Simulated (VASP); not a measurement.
# AgB2 (P6/mmm) in VASP: single point with PBE

Aim: the single point of AgB2 with PBE.

All numbers are computed with VASP 6.6.1; they aren't measurements. Logs are shortened: lines on timing, memory, paths and dates and some standing lists are left out, and cuts for length are marked.

### Step 1. The cell of the first run

The structure is hexagonal, space group P6/mmm (No. 191). Conventional cell: a = 3.000 Å, b = 3.000 Å, c = 3.240 Å, α = 90.00°, β = 90.00°, γ = 120.00°. Within 3.1 Å of Ag (site symmetry 6/mmm) lie 12 B at 2.37 Å and 6 Ag at 3.00 Å. Within 2.4 Å of B (site symmetry -6m2) lie 3 B at 1.73 Å and 6 Ag at 2.37 Å.

### Step 2. Single point, PBE

INCAR

```
SYSTEM = AgB2
PREC = Accurate
ENCUT = 500
EDIFF = 1E-6
ISMEAR = 0
SIGMA = 0.05
LREAL = .FALSE.
LASPH = .TRUE.
NELM = 120
ALGO = Normal
ISIF = 2
LWAVE = .FALSE.
LCHARG = .FALSE.
GGA = PE
NBANDS = 16
GGA_COMPAT = .FALSE.
```

KPOINTS

```
regular mesh
0
G
  10 10 8
  0 0 0
```

POSCAR

```
AgB2
1.0
    3.0000005162      0.0000000000      0.0000000000
   -1.5000002581      2.5980766584      0.0000000000
    0.0000000000      0.0000000000      3.2399987857
Ag B
1 2
Direct
    0.0000000000      0.0000000000      0.0000000000
    0.3333333333      0.6666666667      0.5000000000
    0.6666666667      0.3333333333      0.5000000000
```

Potentials or basis: VASP PAW PBE potentials, release 64 (Ag, B).

Launch:

```console
$ cat potpaw_PBE.64/Ag/POTCAR potpaw_PBE.64/B/POTCAR > POTCAR
$ mpirun -np 1 vasp_std > vasp.out
```

OUTCAR:

```text
SYSTEM = AgB2
   PREC = Accurate
   ENCUT = 500
   EDIFF = 1E-6
   ISMEAR = 0
   LREAL = .FALSE.
   LASPH = .TRUE.
   NELM = 120
   ISIF = 2
   GGA = PE

 ion  position               nearest neighbor table
   1  0.000  0.000  0.000-   2 2.37   3 2.37   2 2.37   3 2.37   3 2.37   3 2.37   2 2.37   2 2.37
                             3 2.37   3 2.37   2 2.37   2 2.37
   2  0.333  0.667  0.500-   3 1.73   3 1.73   3 1.73   1 2.37   1 2.37   1 2.37   1 2.37   1 2.37
                             1 2.37
   3  0.667  0.333  0.500-   2 1.73   2 1.73   2 1.73   1 2.37   1 2.37   1 2.37   1 2.37   1 2.37
                             1 2.37

  LATTYP: Found a hexagonal cell.
 ALAT       =     3.0000005162
 C/A-ratio  =     1.0799994094

  Lattice vectors:

 A1 = (   3.0000005162,   0.0000000000,   0.0000000000)
 A2 = (  -1.5000002581,   2.5980766584,   0.0000000000)
 A3 = (   0.0000000000,   0.0000000000,   3.2399987857)

Analysis of symmetry for initial positions (statically):
=====================================================================
 Subroutine PRICEL returns:
 Original cell was already a primitive cell.

 Routine SETGRP: Setting up the symmetry group for a
 hexagonal supercell.

 Subroutine GETGRP returns: Found 24 space group operations
 (whereof 24 operations were pure point group operations)
 out of a pool of 24 trial point group operations.

The static configuration has the point symmetry D_6h.

Analysis of symmetry for dynamics (positions and initial velocities):
=====================================================================
 Subroutine PRICEL returns:
 Original cell was already a primitive cell.

 Routine SETGRP: Setting up the symmetry group for a
 hexagonal supercell.

 Subroutine GETGRP returns: Found 24 space group operations
 (whereof 24 operations were pure point group operations)
 out of a pool of 24 trial point group operations.

The dynamic configuration has the point symmetry D_6h.

 Subroutine INISYM returns: Found 24 space group operations
 (whereof 24 operations are pure point group operations),
 and found     1 'primitive' translations

----------------------------------------------------------------------------------------

                                     Primitive cell

  volume of cell :      25.2533

  direct lattice vectors                    reciprocal lattice vectors
     3.000000516  0.000000000  0.000000000     0.333333276  0.192450057  0.000000000
    -1.500000258  2.598076658  0.000000000     0.000000000  0.384900113  0.000000000
     0.000000000  0.000000000  3.239998786     0.000000000  0.000000000  0.308642091

  length of vectors
     3.000000516  3.000000516  3.239998786     0.384900113  0.384900113  0.308642091

  position of ions in fractional coordinates (direct lattice)
     0.000000000  0.000000000  0.000000000
     0.333333333  0.666666667  0.500000000
     0.666666667  0.333333333  0.500000000

  ion indices of the primitive-cell ions
   primitive index   ion index
                 1           1
                 2           2
                 3           3

----------------------------------------------------------------------------------------

 KPOINTS: regular mesh

Automatic generation of k-mesh.
 Grid dimensions read from file:
 generate k-points for:   10   10    8

 Generating k-lattice:

  Cartesian coordinates                     Fractional coordinates (reciprocal lattice)
     0.033333328  0.019245006  0.000000000     0.100000000  0.000000000  0.000000000
     0.000000000  0.038490011  0.000000000     0.000000000  0.100000000  0.000000000
     0.000000000  0.000000000  0.038580261     0.000000000  0.000000000  0.125000000

  Length of vectors
     0.038490011  0.038490011  0.038580261

  Shift w.r.t. Gamma in fractional coordinates (k-lattice)
     0.000000000  0.000000000  0.000000000

 Subroutine IBZKPT returns following result:
 ===========================================

 Found     70 irreducible k-points:

 Following reciprocal coordinates:
            Coordinates               Weight
  0.000000  0.000000  0.000000      1.000000
  0.100000  0.000000  0.000000      6.000000
  0.200000  0.000000  0.000000      6.000000
  0.300000  0.000000  0.000000      6.000000
  0.400000  0.000000  0.000000      6.000000
  0.500000  0.000000  0.000000      3.000000
[... 16 lines left out ...]
  0.300000  0.100000  0.125000     24.000000
  0.400000  0.100000  0.125000     24.000000
 [... further k-points ...]
   k-points           NKPTS =     70   k-points in BZ     NKDIM =     70   number of bands    NBANDS=     16
   number of dos      NEDOS =    301   number of ions     NIONS =      3
   total plane-waves  NPLWV =  13824
   dimension x,y,z NGX =    24 NGY =   24 NGZ =   24
   dimension x,y,z NGXF=    48 NGYF=   48 NGZF=   48
   ions per type =               1   2
   NGX,Y,Z   is equivalent  to a cutoff of  13.30, 13.30, 12.31 a.u.
   NGXF,Y,Z  is equivalent  to a cutoff of  26.60, 26.60, 24.63 a.u.
 SYSTEM =  AgB2
   PREC   = accura    normal or accurate (medium, high low for compatibility)
   ISTART =      0    job   : 0-new  1-cont  2-samecut
   ICHARG =      2    charge: 1-file 2-atom 10-const
   ISPIN  =      1    spin polarized calculation?
   LNONCOLLINEAR =      F non collinear calculations
   LSORBIT =      F    spin-orbit coupling
   LASPH  =      T    aspherical Exc in radial PAW
   ENCUT  =  500.0 eV  36.75 Ry    6.06 a.u.   5.47  5.47  5.91*2*pi/ulx,y,z
   NELM   =    120;   NELMIN=  2; NELMDL= -5     # of ELM steps
   EDIFF  = 0.1E-05   stopping-criterion for ELM
   LREAL  =      F    real-space projection
[... 7 lines left out ...]
   TEBEG  =    0.0;   TEEND  =   0.0 temperature during run
   PSTRESS=    0.0 pullay stress
   NELECT =      17.0000    total number of electrons
   NUPDOWN=      -1.0000    fix difference up-down
   EMIN   =  10.00;   EMAX   =-10.00  energy-range for DOS
   EFERMI =   0.00;   METHOD = LEGACY
   ISMEAR =     0;   SIGMA  =   0.05  broadening in eV -4-tet -1-fermi 0-gaus
   EFERMI_NEDOS =   21; number of points for ismear=-14 and -15
   IALGO  =     38    algorithm
   IMIX   =      4    mixing-type and parameters
     AMIX     =   0.40;   BMIX     =  1.00
     AMIX_MAG =   1.60;   BMIX_MAG =  1.00
  volume/ion in A,a.u.               =       8.42        56.81
  Fermi-wavevector in a.u.,A,eV,Ry     =   1.434779  2.711340 28.008838  2.058592
  Thomas-Fermi vector in A             =   2.554150
   LORBIT       =      0    0 simple, 1 ext, 2 COOP (PROOUT), +10 PAW based schemes
   GGA     = PE    functional components
   LHFCALC =     F    Hartree Fock is set to
   AEXX    =    0.0000 exact exchange contribution
   IVDW    =     0    specifies the selected vdW correction
   LEPSILON=     F    determine dielectric tensor
   LRPA    =     F    only Hartree local field effects (RPA)
 non-spin polarized calculation
 Gauss-broadening in eV      SIGMA  =   0.05
  energy-cutoff  :      500.00
  volume of cell :       25.25
 maximum number of plane-waves:       666
 NGX is ok and might be reduce to    24

 number of electron      16.9999992 magnetization

 Free energy of the ion-electron system (eV)
  ---------------------------------------------------
  ext. energy  EPLUGINS =         0.00000000
  ---------------------------------------------------
  free energy    TOTEN  =       -13.25517589 eV

  energy without entropy =      -13.25167454  energy(sigma->0) =      -13.25342521

 E-fermi :  10.7013     XC(G=0): -13.3002

 val. band max:       10.6945050519   @ k =   0.3000   0.1000   0.5000
 cond. band min:      10.7066722446   @ k =   0.3000   0.3000   0.3750
 fundamental gap:      0.0121671927
 Fermi energy:        10.7013143339

 k-point     1 :       0.0000    0.0000    0.0000
  band No.  band energies     occupation
      1      -3.6667      2.00000
      2       3.5852      2.00000
      3       4.0963      2.00000
      4       4.0963      2.00000
      5       5.6646      2.00000
      6       5.6646      2.00000
[... 8 lines left out ...]
     15      27.5518      0.00000
     16      29.7263      0.00000

 k-point     2 :       0.1000    0.0000    0.0000
  band No.  band energies     occupation
      1      -3.4725      2.00000
      2       3.6706      2.00000
      3       3.9322      2.00000
      4       4.2257      2.00000
      5       5.1580      2.00000
      6       5.6352      2.00000
[... 8 lines left out ...]
     15      27.9654      0.00000
     16      29.8880      0.00000

 k-point     3 :       0.2000    0.0000    0.0000
  band No.  band energies     occupation
      1      -2.9036      2.00000
      2       3.4817      2.00000
      3       3.8614      2.00000
      4       4.4288      2.00000
      5       4.5946      2.00000
      6       5.5592      2.00000
[... 8 lines left out ...]
     15      28.5094      0.00000
     16      30.3138      0.00000

 k-point     4 :       0.3000    0.0000    0.0000
  band No.  band energies     occupation
      1      -2.0014      2.00000
      2       2.8187      2.00000
      3       3.8709      2.00000
      4       3.9112      2.00000
      5       5.1468      2.00000
      6       5.4669      2.00000
[... 8 lines left out ...]
     15      27.7118      0.00000
     16      28.3051      0.00000
[... 324 lines left out ...]
 k-point    22 :       0.2000    0.1000    0.1250
  band No.  band energies     occupation
      1      -2.1880      2.00000
      2       3.1319      2.00000
      3       3.8317      2.00000
      4       4.0283      2.00000
      5       4.9703      2.00000
      6       5.2760      2.00000
[... 8 lines left out ...]
     15      25.4879      0.00000
     16      28.4578      0.00000

 k-point    23 :       0.3000    0.1000    0.1250
  band No.  band energies     occupation
      1      -1.1880      2.00000
      2       2.3188      2.00000
      3       3.6764      2.00000
      4       3.9570      2.00000
      5       4.8503      2.00000
      6       5.6854      2.00000
[... 8 lines left out ...]
     15      24.1470      0.00000
     16      27.7191      0.00000

 k-point    24 :       0.4000    0.1000    0.1250
  band No.  band energies     occupation
      1      -0.0014      2.00000
      2       1.2539      2.00000
      3       3.5425      2.00000
      4       3.8609      2.00000
      5       4.6939      2.00000
      6       6.1377      2.00000
[... 8 lines left out ...]
     15      25.6470      0.00000
     16      27.2988      0.00000

 [... further k-points ...]

------------------------ aborting loop because EDIFF is reached ----------------------------------------

  FORCE on cell =-STRESS in cart. coord.  units (eV):
  Direction    XX          YY          ZZ          XY          YZ          ZX
  --------------------------------------------------------------------------------------
  -------------------------------------------------------------------------------------
  Total        6.7051335      6.7051335     12.1326737      0.0000000      0.0000000      0.0000000
  in kB      425.4023421    425.4023421    769.7486940      0.0000000      0.0000000      0.0000000
  external PRESSURE =     540.1844594 kB  Pullay stress =       0.0000000 kB

 VOLUME and BASIS-vectors are now :
 -----------------------------------------------------------------------------
  energy-cutoff  :      500.00
  volume of cell :       25.25
      direct lattice vectors                 reciprocal lattice vectors
     3.000000516  0.000000000  0.000000000     0.333333276  0.192450057  0.000000000
    -1.500000258  2.598076658  0.000000000     0.000000000  0.384900113  0.000000000
     0.000000000  0.000000000  3.239998786     0.000000000  0.000000000  0.308642091

 POSITION                                       TOTAL-FORCE (eV/Angst)
 -----------------------------------------------------------------------------------
      0.00000      0.00000      0.00000        -0.000000      0.000000      0.000000
     -0.00000      1.73205      1.62000        -0.000000      0.000000      0.000000
      1.50000      0.86603      1.62000         0.000000      0.000000      0.000000
 -----------------------------------------------------------------------------------
    total drift:                               -0.000000      0.000000      0.000000

  FREE ENERGIE OF THE ION-ELECTRON SYSTEM (eV)
  ---------------------------------------------------
  free  energy   TOTEN  =       -13.2551758871 eV

  energy  without entropy=      -13.2516745374  energy(sigma->0) =      -13.25342521
```

Wall time 13 s (1 thread of Intel Xeon 8481C, shared host); peak memory 0.16 GiB.

Results:

- Free energy: -13.2552 eV
- Pressure: 54.0 GPa
- Band gap on the k mesh: zero (an odd number of electrons rules out a gap without spin polarisation)

Caveat: the stress differs along the axes, from 43 to 77 GPa; an odd number of electrons without spin polarisation forces a metal; a magnetic or distorted state may lie lower.
